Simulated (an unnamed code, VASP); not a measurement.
## Two plane-wave programs on YSi2

File INCAR:

```
ALGO = Normal ; EDIFF = 1E-6
ENCUT = 520 ; ISIF = 2
ISMEAR = 1 ; LASPH = T
LCHARG = F ; LREAL = F
LWAVE = F ; NBANDS = 16
NELM = 80 ; PREC = Accurate
SIGMA = 0.1
```

File KPOINTS:

```
k-points
0
Gamma
  6 6 5
```

Contents of POSCAR:

```
YSi2
1.0
    3.8435726091      0.0000000000      0.0000000000
   -1.9217863045      3.3286337125      0.0000000000
    0.0000000000      0.0000000000      4.1330884679
Y Si
1 2
Direct
    0.9952300000      0.9995800000      0.9999400000
    0.3346200000      0.6846300000      0.5158100000
    0.6585000000      0.3270400000      0.4952000000
```

Input for the unnamed code:

```yaml
crystal:
  lattice:
    - [3.843572609082712, 0.0, 0.0]
    - [-1.921786304541356, 3.3286337125204097, 0.0]
    - [0.0, 0.0, 4.1330884679486815]
  atoms:
    - { symbol: "Y", position: [0.99523, 0.99958, 0.99994] }
    - { symbol: Si, position: [0.33462, 0.68463, 0.51581] }
    - { symbol: Si, position: [0.6585, 0.32704, 0.4952] }
basis:
  ecutwfc: 540.0
  xc_grid: 2
kpoints:
  mp_grid:
    grid: [6, 6, 5]
hamiltonian:
  xc: lda
scf:
  convergence:
    dr2_threshold: 1.0e-09
  occupations:
    method: methfessel_paxton
    width: 0.1
output:
  forces: true
  stress: true
```

Alike in both runs: task single point; functional LDA; k mesh 6 × 6 × 5; occupations methfessel-paxton of order 1, width 0.1 eV; no spin polarisation.

```csv
,VASP,unnamed code
version,VASP 6.6.1,unnamed code
potentials or method,"VASP PAW LDA potentials, release 64 (Y_sv, Si), cutoff 520 eV","plane waves, PAW"
valence electrons in the cell,19,19
```

The unnamed code gave:

```
pressure (GPa)                                                : 6.2
traceless stress, the component that is largest in VASP (GPa) : -9.84
rms of the force components (eV/Å)                            : 0.643
```

Question: What did VASP give for the same quantities?

Answer: Pressure (GPa): 6.2; traceless stress, the component that is largest in VASP (GPa): -9.85; rms of the force components (eV/Å): 0.644.

LDA's correlation is that of Perdew and Zunger in VASP and of Perdew and Wang (1992) in the unnamed code. Atom by atom the forces differ by 0.001 eV/Å (rms over components). The unnamed code's warnings: stress scf threshold loose.
